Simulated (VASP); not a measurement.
TlBr, 2 atoms in the cell. It takes space group Pm-3m (No. 221, cubic). The conventional cell has a = 3.953 Å, b = 3.953 Å, c = 3.953 Å, α = 90.00°, β = 90.00°, γ = 90.00°. Within 4.5 Å of Tl (site symmetry m-3m) lie 8 Br at 3.42 Å and 6 Tl at 3.95 Å. Within 4.5 Å of Br (site symmetry m-3m) lie 8 Tl at 3.42 Å and 6 Br at 3.95 Å.  This cell differs from its parent crystal: volume scaled by 0.98.

- Program: VASP 6.6.1
- Task: single point
- Functional: PBEsol
- Potentials or basis: VASP PAW PBE potentials, release 64 (Tl_d, Br)
- Cutoff: 500 eV
- k mesh: 7 × 7 × 7
- Occupations: fermi-dirac, width 0.05 eV
- Spin: no spin polarisation
- Dipole correction: no
- Further INCAR settings: ALGO = Normal; EDIFF = 1e-06; NBANDS = 17

Potentials or basis: VASP PAW PBE potentials, release 64 (Tl_d, Br).

Command:

```console
$ cat potpaw_PBE.64/Tl_d/POTCAR potpaw_PBE.64/Br/POTCAR > POTCAR
$ mpirun -np 1 vasp_std > vasp.out
```

Hardware: 1 thread of Intel Xeon 8259CL, with other jobs on the host.

Q: Estimate the wall time of this run.

A: Run time: 20 s on 1 thread of Intel Xeon 8259CL, with other jobs on the host, peak memory 0.18 GiB. Counts: scf iterations 12, k points 20.
